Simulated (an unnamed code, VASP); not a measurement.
BeCd3S2: VASP beside the unnamed code

```
Be Cd S
1.0
     2.48379   -4.39267    0.00000
     2.48379    4.39267    0.00000
     0.00000    0.00000    6.31694
Be Cd S
1 3 2
Direct
  0.00000 0.00000 0.00000
  0.50000 0.50000 0.50000
  0.66834 0.33166 0.00000
  0.33166 0.66834 0.00000
  0.50000 0.00000 0.50000
  0.00000 0.50000 0.50000
```

Change from the starting cell: species swapped into the TbCo2Ni3 type (Cmmm, No. 65).

Alike in both runs: functional PBE; k mesh 10 × 10 × 6; occupations gaussian, width 0.1 eV; no spin polarisation.

The unnamed code relaxed the structure, and its values are those at the end. VASP's run is a single point on that final structure, the one shown.

|  | VASP | unnamed code |
| --- | --- | --- |
| version | VASP 6.6.1 | unnamed code |
| potentials or method | VASP PAW PBE potentials, release 64 (Be, Cd_sv_GW, S) | scalar-relativistic, plane waves, PAW |
| plane-wave cutoff (eV) | 630 | 420 |
| valence electrons in the cell | 74 | 74 |

```csv
,VASP,unnamed code,unnamed code less VASP
gap on the k mesh at the Fermi level (eV),none,none,-
pressure (GPa),-0.1,0.0,+0.16
```

A gap of «none» marks a metal or a gap that the smearing closes.

Run times:

- unnamed code: 6.8 min of wall time on 1 thread of an Arm Neoverse V1, started by `dft run input.yaml --threads 1 --pin off --max-ram 2560MiB --backend cpu --events-out ev --progress --plain --runs-dir out`.

Each run was timed once on a shared host, so it is rough. The unnamed code's time covers its whole relaxation, of 8 steps. The unnamed code was a development build. These times show the scale of the cost.
